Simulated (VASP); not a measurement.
# SrIBr in VASP: relaxation of the atoms with PBE+D3(BJ)

Aim: the relaxation of the atoms of SrIBr with PBE+D3(BJ).

Everything below comes from runs of VASP 6.6.1. Logs are shortened: lines on timing, memory, paths and dates and some standing lists are left out, and cuts for length are marked.

### 1 The cell of the first run

The cell holds a slab with vacuum, 3 atoms: a = 4.713 Å, b = 4.644 Å, c = 32.000 Å, α = 90.00°, β = 90.00°, γ = 120.49°.

### 2 Relaxation of the atoms, PBE+D3(BJ) (strain along x +0.020)

Contents of INCAR:

```
SYSTEM = SrIBr
ALGO = Normal
DIPOL = 0.5 0.5 0.500
EDIFF = 1E-7
EDIFFG = -0.01
ENCUT = 450
GGA = PE
GGA_COMPAT = .FALSE.
IBRION = 2
IDIPOL = 3
ISIF = 2
ISMEAR = 0
IVDW = 12
LASPH = .TRUE.
LCHARG = .FALSE.
LDIPOL = .TRUE.
LREAL = .FALSE.
LWAVE = .FALSE.
NELM = 120
NELMDL = -8
NELMIN = 4
NSW = 60
PREC = Accurate
SIGMA = 0.02
```

Contents of KPOINTS:

```
k-points
0
G
  6 6 1
  0 0 0
```

Contents of POSCAR:

```
SrIBr
1.0
    4.7130344018      0.0000000000      0.0000000000
   -2.3565172009      4.0015760008      0.0000000000
    0.0000000000      0.0000000000     32.0000000000
Sr Br I
1 1 1
Direct
    0.0000000000      0.0000000000      0.5038113485
    0.3333333333      0.6666666667      0.5514449008
    0.6666666667      0.3333333333      0.4447437507
```

Potentials or basis: VASP PAW PBE potentials, release 64 (Sr_sv, Br, I).

Launch:

```
$ cat potpaw_PBE.64/Sr_sv/POTCAR potpaw_PBE.64/Br/POTCAR potpaw_PBE.64/I/POTCAR > POTCAR
$ mpirun -np 1 vasp_std > vasp.out
```

OUTCAR:

```text
SYSTEM = SrIBr
   EDIFF = 1E-7
   EDIFFG = -0.01
   ENCUT = 450
   GGA = PE
   IBRION = 2
   ISIF = 2
   ISMEAR = 0
   IVDW = 12
   LASPH = .TRUE.
   LREAL = .FALSE.
   NELM = 120
   NELMDL = -8
   NELMIN = 4
   NSW = 60
   PREC = Accurate
 IVDW          = 12

 ion  position               nearest neighbor table
   1  0.000  0.000  0.504-   2 3.07   2 3.11   2 3.11   3 3.27   3 3.30   3 3.30
   2  0.333  0.667  0.551-   1 3.07   1 3.11   1 3.11
   3  0.667  0.333  0.445-   1 3.27   1 3.30   1 3.30

  Warning from LATTYP: Monoclinic adjustment (A1->A3, A2->A1, A3->A2)!
  LATTYP: Found a base centered orthorhombic cell.
 ALAT       =     4.7130344018
 B/A-ratio  =     1.6980890270
 C/A-ratio  =     6.7896809724

  Lattice vectors:

 A1 = (   2.3565172009,  -4.0015760008,   0.0000000000)
 A2 = (   2.3565172009,   4.0015760008,   0.0000000000)
 A3 = (   0.0000000000,   0.0000000000,  32.0000000000)

Analysis of symmetry for initial positions (statically):
=====================================================================
 Subroutine PRICEL returns:
 Original cell was already a primitive cell.

 Routine SETGRP: Setting up the symmetry group for a
 base centered orthorhombic supercell.

 Subroutine GETGRP returns: Found  2 space group operations
 (whereof  2 operations were pure point group operations)
 out of a pool of  8 trial point group operations.

The static configuration has the point symmetry C_1h.

Analysis of symmetry for dynamics (positions and initial velocities):
=====================================================================
 Subroutine PRICEL returns:
 Original cell was already a primitive cell.

 Routine SETGRP: Setting up the symmetry group for a
 base centered orthorhombic supercell.

 Subroutine GETGRP returns: Found  2 space group operations
 (whereof  2 operations were pure point group operations)
 out of a pool of  8 trial point group operations.

The dynamic configuration has the point symmetry C_1h.

 Subroutine INISYM returns: Found  2 space group operations
 (whereof  2 operations are pure point group operations),
 and found     1 'primitive' translations

----------------------------------------------------------------------------------------

                                     Primitive cell

  volume of cell :     603.5061

  direct lattice vectors                    reciprocal lattice vectors
     4.713034402  0.000000000  0.000000000     0.212177530  0.124950769  0.000000000
    -2.356517201  4.001576001  0.000000000     0.000000000  0.249901539  0.000000000
     0.000000000  0.000000000 32.000000000     0.000000000  0.000000000  0.031250000

  length of vectors
     4.713034402  4.643897480 32.000000000     0.246235658  0.249901539  0.031250000

  position of ions in fractional coordinates (direct lattice)
     0.000000000  0.000000000  0.503811349
     0.333333333  0.666666667  0.551444901
     0.666666667  0.333333333  0.444743751

  ion indices of the primitive-cell ions
   primitive index   ion index
                 1           1
                 2           2
                 3           3

----------------------------------------------------------------------------------------

 KPOINTS: k-points

Automatic generation of k-mesh.
 Grid dimensions read from file:
 generate k-points for:    6    6    1

 Generating k-lattice:

  Cartesian coordinates                     Fractional coordinates (reciprocal lattice)
     0.035362922  0.020825128  0.000000000     0.166666667  0.000000000  0.000000000
     0.000000000  0.041650256  0.000000000     0.000000000  0.166666667  0.000000000
     0.000000000  0.000000000  0.031250000     0.000000000  0.000000000  1.000000000

  Length of vectors
     0.041039276  0.041650256  0.031250000

  Shift w.r.t. Gamma in fractional coordinates (k-lattice)
     0.000000000  0.000000000  0.000000000

 Subroutine IBZKPT returns following result:
 ===========================================

 Found     13 irreducible k-points:

 Following reciprocal coordinates:
            Coordinates               Weight
  0.000000  0.000000  0.000000      1.000000
  0.166667  0.000000  0.000000      4.000000
  0.333333  0.000000  0.000000      4.000000
  0.500000  0.000000  0.000000      2.000000
  0.000000  0.166667  0.000000      2.000000
  0.166667  0.166667  0.000000      4.000000
  0.333333  0.166667  0.000000      4.000000
  0.500000  0.166667  0.000000      4.000000
 -0.333333  0.166667  0.000000      2.000000
  0.000000  0.333333  0.000000      2.000000
  0.166667  0.333333  0.000000      4.000000
  0.333333  0.333333  0.000000      2.000000
  0.000000  0.500000  0.000000      1.000000
   k-points           NKPTS =     13   k-points in BZ     NKDIM =     13   number of bands    NBANDS=     16
   number of dos      NEDOS =    301   number of ions     NIONS =      3
   total plane-waves  NPLWV = 258048
   dimension x,y,z NGX =    36 NGY =   32 NGZ =  224
   dimension x,y,z NGXF=    72 NGYF=   64 NGZF=  448
   ions per type =               1   1   1
   NGX,Y,Z   is equivalent  to a cutoff of  12.70, 11.46, 11.64 a.u.
   NGXF,Y,Z  is equivalent  to a cutoff of  25.40, 22.91, 23.27 a.u.
 SYSTEM =  SrIBr
   PREC   = accura    normal or accurate (medium, high low for compatibility)
   ISTART =      0    job   : 0-new  1-cont  2-samecut
   ICHARG =      2    charge: 1-file 2-atom 10-const
   ISPIN  =      1    spin polarized calculation?
   LNONCOLLINEAR =      F non collinear calculations
   LSORBIT =      F    spin-orbit coupling
   LASPH  =      T    aspherical Exc in radial PAW
   ENCUT  =  450.0 eV  33.07 Ry    5.75 a.u.   8.15  8.03 55.35*2*pi/ulx,y,z
   NELM   =    120;   NELMIN=  4; NELMDL= -8     # of ELM steps
   EDIFF  = 0.1E-06   stopping-criterion for ELM
   LREAL  =      F    real-space projection
   EDIFFG = -.1E-01   stopping-criterion for IOM
   NSW    =     60    number of steps for IOM
   IBRION =      2    ionic relax: 0-MD 1-quasi-New 2-CG
   NFREE  =      1    steps in history (QN), initial steepest desc. (CG)
   ISIF   =      2    stress and relaxation
   ISYM   =      2    0-nonsym 1-usesym 2-fastsym
   POTIM  = 0.5000    time-step for ionic-motion
   TEBEG  =    0.0;   TEEND  =   0.0 temperature during run
   PSTRESS=    0.0 pullay stress
   NELECT =      24.0000    total number of electrons
   NUPDOWN=      -1.0000    fix difference up-down
   EMIN   =  10.00;   EMAX   =-10.00  energy-range for DOS
   EFERMI =   0.00;   METHOD = LEGACY
   ISMEAR =     0;   SIGMA  =   0.02  broadening in eV -4-tet -1-fermi 0-gaus
   EFERMI_NEDOS =   21; number of points for ismear=-14 and -15
   IALGO  =     38    algorithm
   IMIX   =      4    mixing-type and parameters
     AMIX     =   0.40;   BMIX     =  1.00
     AMIX_MAG =   1.60;   BMIX_MAG =  1.00
  volume/ion in A,a.u.               =     201.17      1357.55
  Fermi-wavevector in a.u.,A,eV,Ry     =   0.558794  1.055967  4.248422  0.312250
  Thomas-Fermi vector in A             =   1.593968
   LORBIT       =      0    0 simple, 1 ext, 2 COOP (PROOUT), +10 PAW based schemes
   GGA     = PE    functional components
   LHFCALC =     F    Hartree Fock is set to
   AEXX    =    0.0000 exact exchange contribution
   IVDW    =    12    specifies the selected vdW correction
   LEPSILON=     F    determine dielectric tensor
   LRPA    =     F    only Hartree local field effects (RPA)
 conjugate gradient relaxation of ions
 non-spin polarized calculation
 Gauss-broadening in eV      SIGMA  =   0.02
  energy-cutoff  :      450.00
  volume of cell :      603.51
 maximum number of plane-waves:     13122
 NGX is ok and might be reduce to    36
   NGX = 17   NGY = 17   NGZ =111

 dipolmoment           0.000000      0.000000      0.000013 electrons x Angstroem

--------------------------------------- Ionic step        1  -------------------------------------------

 number of electron      23.9999999 magnetization

 Free energy of the ion-electron system (eV)
  ---------------------------------------------------
  ext. energy  EPLUGINS =         0.00000000
  ---------------------------------------------------
  free energy    TOTEN  =       -10.55849388 eV

  energy without entropy =      -10.55849388  energy(sigma->0) =      -10.55849388

------------------------ aborting loop because EDIFF is reached ----------------------------------------

 Edisp (eV)   -0.49261

 E8    (eV) :    -0.2435

  FORCE on cell =-STRESS in cart. coord.  units (eV):
  Direction    XX          YY          ZZ          XY          YZ          ZX
  --------------------------------------------------------------------------------------
  -------------------------------------------------------------------------------------
  Total      -0.55083    -0.15548    -0.22112     0.00000     0.12050     0.00000
  in kB      -1.46233    -0.41276    -0.58704     0.00000     0.31990     0.00000
  external pressure =       -0.82 kB  Pullay stress =        0.00 kB
[... 186 lines left out ...]
  energy  without entropy=      -11.0528104285  energy(sigma->0) =      -11.05281043

--------------------------------------- Ionic step        6  -------------------------------------------

 number of electron      23.9999998 magnetization

 dipolmoment           0.000000      0.000000     -0.033140 electrons x Angstroem

 Free energy of the ion-electron system (eV)
  ---------------------------------------------------
  ext. energy  EPLUGINS =         0.00000000
  ---------------------------------------------------
  free energy    TOTEN  =       -10.55774041 eV

  energy without entropy =      -10.55774041  energy(sigma->0) =      -10.55774041

 E-fermi :  -5.3069     XC(G=0):  -1.8421

 val. band max:       -5.4196178846   @ k =   0.0000   0.0000   0.0000
 cond. band min:      -0.9593919317   @ k =   0.0000   0.0000   0.0000
 fundamental gap:      4.4602259528
 Fermi energy:        -5.3069290277

 k-point     1 :       0.0000    0.0000    0.0000
  band No.  band energies     occupation
      1     -39.1625      2.00000
      2     -21.2707      2.00000
      3     -21.1445      2.00000
      4     -21.1424      2.00000
      5     -18.5567      2.00000
      6     -15.9313      2.00000
[... 8 lines left out ...]
     15      -0.0415      0.00000
     16       0.1160      0.00000
[... 213 lines left out ...]
      2     -21.3219      2.00000
      3     -21.1947      2.00000
      4     -21.1655      2.00000
      5     -18.4602      2.00000
      6     -15.7954      2.00000
[... 8 lines left out ...]
     15       0.9664      0.00000
     16       1.2905      0.00000

------------------------ aborting loop because EDIFF is reached ----------------------------------------

 vacuum level on the upper side and lower side of the slab       (xc-potential included)        -0.213         0.150

 Edisp (eV)   -0.49510

 E8    (eV) :    -0.2447

  FORCE on cell =-STRESS in cart. coord.  units (eV):
  Direction    XX          YY          ZZ          XY          YZ          ZX
  --------------------------------------------------------------------------------------
  -------------------------------------------------------------------------------------
  Total      -0.34815    -0.05228    -0.00874     0.00000     0.02111     0.00000
  in kB      -0.92427    -0.13880    -0.02319     0.00000     0.05605     0.00000
  external pressure =       -0.36 kB  Pullay stress =        0.00 kB
[... 18 lines left out ...]
  FREE ENERGIE OF THE ION-ELECTRON SYSTEM (eV)
  ---------------------------------------------------
  free  energy   TOTEN  =       -11.0528452895 eV

  energy  without entropy=      -11.0528452895  energy(sigma->0) =      -11.05284529

 reached required accuracy - stopping structural energy minimisation

 vacuum level on the upper side and lower side of the slab         1.195         1.566
```

Run time: 22 min. Hardware: 1 thread of Intel Xeon 8259CL, shared host; peak memory 0.71 GiB.

Results:

```yaml
Free_energy: -11.0528 eV
Energy_gained_by_relaxing: 0.6 meV/atom
Ionic_steps: 6
Largest_force_after_relaxing: 0.008 eV/Å
Band_gap_on_the_k_mesh: 4.46 eV
Dispersion_energy_per_atom: -0.165 eV
```

Forces in eV/Å, atoms in the order of the input:
```
Sr   0.000  0.002  0.001
Br   0.000  0.005  0.003
I    0.000 -0.007 -0.004
```

The path:
```csv
step,energy change (eV),largest force (eV/Å),pressure (GPa)
1,0.0000,0.0684,-0.08
2,-0.0004,0.0596,-0.08
3,-0.0013,0.0347,-0.06
4,-0.0015,0.0354,-0.02
5,-0.0017,0.0155,-0.04
6,-0.0017,0.0081,-0.04
```

Final structure:
```xyz
3
Lattice="4.7130 0.0000 0.0000 -2.3565 4.0016 0.0000 0.0000 0.0000 32.0000" Properties=species:S:1:pos:R:3 pbc="T T T"
Sr    2.3565    4.0012   16.1227
Br    0.0000    2.6818   17.6251
I     2.3565    1.3201   14.2522
```

Caveat: the cell differs from its parent crystal (strain along x +0.020); spin-orbit coupling is left out, which moves the levels of the heavy elements.
